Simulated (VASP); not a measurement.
Wanted: the native input for a VASP 6.6.1 run.

```
Task                   : electric field gradients
Functional             : PBE
Potentials or basis    : VASP PAW PBE potentials, release 64 (Zr_sv)
Cutoff                 : 400 eV
k mesh                 : 13 × 13 × 13
Occupations            : fermi-dirac, width 0.05 eV
Spin                   : no spin polarisation
Dipole correction      : no
Further INCAR settings : ALGO = Normal; EDIFF = 1e-08; NBANDS = 12
```

The structure of Zr lies in POSCAR:

```
Zr
1.0
    2.9205415920      0.0584108318      0.0584108318
    0.0584108318      2.9205415920      0.0584108318
    0.0584108318      0.0584108318      2.9205415920
Zr
1
Direct
    0.0000000000      0.0000000000      0.0000000000
```

This cell differs from its parent crystal: equal xy, yz and zx shear strains of +4 %.

The input as run:

INCAR

```
PREC = Accurate ; ENCUT = 400
EDIFF = 1E-8 ; ISMEAR = -1
SIGMA = 0.05 ; LREAL = F
LASPH = T ; NELM = 120
ALGO = Normal ; ISIF = 2
LWAVE = F ; LCHARG = F
GGA = PE ; LEFG = T
NBANDS = 12 ; GGA_COMPAT = F
```

KPOINTS

```
regular mesh
0
Gamma
  13 13 13
```

Potentials or basis: VASP PAW PBE potentials, release 64 (Zr_sv).

Launch:

```console
$ cat potpaw_PBE.64/Zr_sv/POTCAR > POTCAR
$ mpirun -np 1 vasp_std > vasp.out
```

Results of the run:

- Pressure: -0.5 GPa
- Band gap on the k mesh: zero (bands 6 and 7 overlap by 2.36 eV)
- Largest electric field gradient by atom: Zr +13.0 V/Å²

Caveat: the cell differs from its parent crystal (equal xy, yz and zx shear strains of +4 %); without QUAD_EFG the Cq values of the log hold for a quadrupole moment of 1 mb, not for the nuclei.

Run time: 56 s on 1 thread of Intel Xeon 8481C, on a shared host, peak memory 0.15 GiB.
